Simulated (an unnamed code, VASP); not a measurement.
Two plane-wave programs on Cd2SnO3

```
Cd Sn O
1.0
     2.90576   -5.47401    0.00000
     2.90576    5.47401    0.00000
     0.00000    0.00000    3.31821
Cd Sn O
2 1 3
Direct
  0.00000 0.50000 0.50000
  0.50000 0.00000 0.50000
  0.50000 0.50000 0.00000
  0.29333 0.70667 0.00000
  0.70667 0.29333 0.00000
  0.00000 0.00000 0.50000
```

Change from the starting cell: species swapped into the CeGa2Cu3 type (Cmmm, No. 65).

Alike in both runs: functional PBE; k mesh 4 × 4 × 4; occupations gaussian, width 0.1 eV; no spin polarisation.

The unnamed code relaxed the structure, and its values are those at the end. VASP's run is a single point on that final structure, the one shown.

```csv
,VASP,unnamed code
version,VASP 6.6.1,unnamed code
potentials or method,"VASP PAW PBE potentials, release 64 (Cd, Sn_d, O)","scalar-relativistic, plane waves, PAW"
plane-wave cutoff (eV),520,420
valence electrons in the cell,56,72
```

```csv
,VASP,unnamed code,unnamed code less VASP
gap on the k mesh at the Fermi level (eV),none,none,-
pressure (GPa),0.9,0.1,-0.73
rms of the force components (eV/Å),0.018,0.003,-0.0152
```

A gap of «none» marks a metal or a gap that the smearing closes. VASP's potentials hold 56 valence electrons a cell and the unnamed code's 72, so a difference there can come from the potentials and not from the codes.

The k mesh is coarse, so the values compare programs but aren't converged.

Time and hardware:

- unnamed code: 92 s of wall time on 1 thread of an Intel Xeon at 2.7 GHz, started by `dft run input.yaml --threads 1 --pin off --max-ram 2560MiB --backend cpu --events-out ev --progress --plain --runs-dir out`.

Each time is that of a single run on a host shared with other jobs, which can slow it. The unnamed code's time covers its whole relaxation, of 18 steps. The unnamed code was a development build.
